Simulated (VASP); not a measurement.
Wanted: the native input for a VASP 6.6.1 run.

```
Task                   : single point
Functional             : r2SCAN
Potentials or basis    : VASP PAW PBE potentials, release 64 (Ti_sv)
Cutoff                 : 520 eV
k mesh                 : 20 × 20 × 20
Occupations            : gaussian, width 0.15 eV
Spin                   : no spin polarisation
Dipole correction      : no
Further INCAR settings : ALGO = Normal; EDIFF = 1e-07; NBANDS = 12
```

Crystal: Ti.

```
Ti
1.0
     0.00000    2.03000    1.72550
     2.03000    0.00000    1.72550
     2.03000    2.03000    0.00000
Ti
1
Cartesian
  0.0000 0.0000 0.0000
```

This cell differs from its parent crystal: strain -0.1500 x Voigt [0, 0, 1, 0, 0, 0].

One way to write it, as run:

POSCAR

```
Ti
1.0
    0.0000000000      2.0300000000      1.7255000000
    2.0300000000      0.0000000000      1.7255000000
    2.0300000000      2.0300000000      0.0000000000
Ti
1
Direct
    0.0000000000      0.0000000000      0.0000000000
```

INCAR.step1

```
SYSTEM = Ti
  ALGO = Normal
  EDIFF = 1E-4
  ENCUT = 520
  GGA = PE
  ISMEAR = 0
  LASPH = .True.
  LCHARG = .False.
  LREAL = .False.
  LWAVE = .True.
  NBANDS = 12
  NELM = 100
  PREC = Accurate
  SIGMA = 0.15
```

INCAR.step2

```
SYSTEM = Ti
  ALGO = Normal
  EDIFF = 1E-7
  ENCUT = 520
  ISIF = 2
  ISMEAR = 0
  ISTART = 1
  LASPH = .True.
  LCHARG = .False.
  LMIXTAU = .True.
  LREAL = .False.
  LWAVE = .False.
  METAGGA = R2SCAN
  NBANDS = 12
  NELM = 100
  PREC = Accurate
  SIGMA = 0.15
```

KPOINTS

```
k-points
0
Gamma
  20 20 20
  0 0 0
```

Potentials or basis: VASP PAW PBE potentials, release 64 (Ti_sv).

Command:

```sh
$ cat potpaw_PBE.64/Ti_sv/POTCAR > POTCAR
$ cp INCAR.step1 INCAR
$ mpirun -np 1 vasp_std > vasp.out
$ cp INCAR.step2 INCAR
$ mpirun -np 1 vasp_std > vasp.out
```

It gave:

The pressure is 30.6 GPa and the band gap on the k mesh is zero (bands 6 and 7 overlap by 1.74 eV).

Caveat: the cell differs from its parent crystal (strain -0.1500 x Voigt [0, 0, 1, 0, 0, 0]); the cell stands under pressure; the PAW data sets were made with another functional, which shifts forces and pressure a little.

Wall time 5.1 min on 1 thread of Intel(R) Xeon(R) Platinum 8488C (Sapphire Rapids) (shared host), peak memory 0.22 GiB.
